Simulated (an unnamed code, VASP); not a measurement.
**Two plane-wave programs on Be6Tl**

```
Be Tl
1.0
     4.14737    0.00000    0.00000
     0.00000    4.14737    0.00000
     0.00000    0.00000    4.14737
Be Tl
6 1
Direct
  0.20700 0.50000 0.50000
  0.50000 0.20700 0.50000
  0.79300 0.50000 0.50000
  0.50000 0.79300 0.50000
  0.50000 0.50000 0.20700
  0.50000 0.50000 0.79300
  0.00000 0.00000 0.00000
```

Change from the starting cell: species swapped into the GdB6 type (Pm-3m, No. 221).

Alike in both runs: task relaxation of cell and atoms; functional PBE; k mesh 4 × 4 × 4; occupations gaussian, width 0.1 eV; no spin polarisation.

|  | VASP | unnamed code |
| --- | --- | --- |
| version | VASP 6.6.1 | unnamed code |
| potentials or method | VASP PAW PBE potentials, release 64 (Be, Tl_d) | scalar-relativistic, plane waves, PAW |
| plane-wave cutoff (eV) | 600 | 420 |
| valence electrons in the cell | 25 | 25 |

The unnamed code gave:

| Item | Value |
| --- | --- |
| gap on the k mesh at the Fermi level, each at its own relaxed structure (eV) | none |
| relaxed volume (Å³/atom) | 18.65 |
| relaxed length of the cell vector where the two differ most in proportion (Å) | 5.073 |

Which values does VASP return?

gap on the k mesh at the Fermi level, each at its own relaxed structure (eV): none; relaxed volume (Å³/atom): 18.58; relaxed length of the cell vector where the two differ most in proportion (Å): 5.066.

A gap of «none» marks a metal or a gap that the smearing closes.

The k mesh is coarse, so the values compare programs but aren't converged. Spin-orbit coupling is off throughout. Noted on VASP's run: the volume moved by over 15 %.

Cost of the runs:

- unnamed code: 4.8 s of wall time on 1 thread of an AMD EPYC 9R45 (Zen 5), started by `dft run input.yaml --threads 1 --pin off --max-ram 2560MiB --backend cpu --events-out ev --progress --plain --runs-dir out`.

Each time is that of a single run on a host shared with other jobs, which can slow it. The unnamed code's time covers its whole relaxation, of 11 steps. The unnamed code was a development build. These times show the scale of the cost.
